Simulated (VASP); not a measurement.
A run of VASP 6.6.1 is set up as follows.

File INCAR:

```
ALGO = Normal ; DIPOL = 0.5 0.5 0.500
EDIFF = 1E-6 ; ENCUT = 520
GGA = PE ; GGA_COMPAT = F
IDIPOL = 3 ; ISIF = 2
ISMEAR = -1 ; LASPH = T
LCHARG = F ; LDIPOL = T
LREAL = F ; LWAVE = F
NBANDS = 26 ; NELM = 120
NELMDL = -8 ; PREC = Accurate
SIGMA = 0.1
```

Contents of KPOINTS:

```
k-points
0
Gamma
  7 7 1
```

Contents of POSCAR:

```
WC
1.0
    2.9065000000      0.0000000000      0.0000000000
   -1.4532500000      2.5171030000      0.0000000000
    0.0000000000      0.0000000000     19.2549000000
W C
2 2
Direct
    0.0000000000      0.0000000000      0.3895112413
    0.0000000000      0.0000000000      0.5368295862
    0.6666666667      0.3333333333      0.4631704138
    0.6666666667      0.3333333333      0.6104887587
```

Potentials or basis: VASP PAW PBE potentials, release 64 (W_sv, C).

Run with:

```console
$ cat potpaw_PBE.64/W_sv/POTCAR potpaw_PBE.64/C/POTCAR > POTCAR
$ mpirun -np 1 vasp_std > vasp.out
```

Q: Estimate the largest force.

A: 5.405 eV/Å.

Q: What does it give for the band gap on the k mesh?

A: Zero (bands 18 and 19 overlap by 0.58 eV).

Forces on the atoms (eV/Å):
```
W    0.000  0.000  0.783
W    0.000  0.000  5.405
C    0.000  0.000 -1.670
C    0.000  0.000 -4.518
```

Caveat: spin-orbit coupling is left out, which moves the levels of the heavy elements.

Cost: the PBE single point behind this (4 atoms in its input) took 75 s of wall time on one MPI rank of Intel Xeon 8481C. The host was shared with other jobs, which can slow a run.
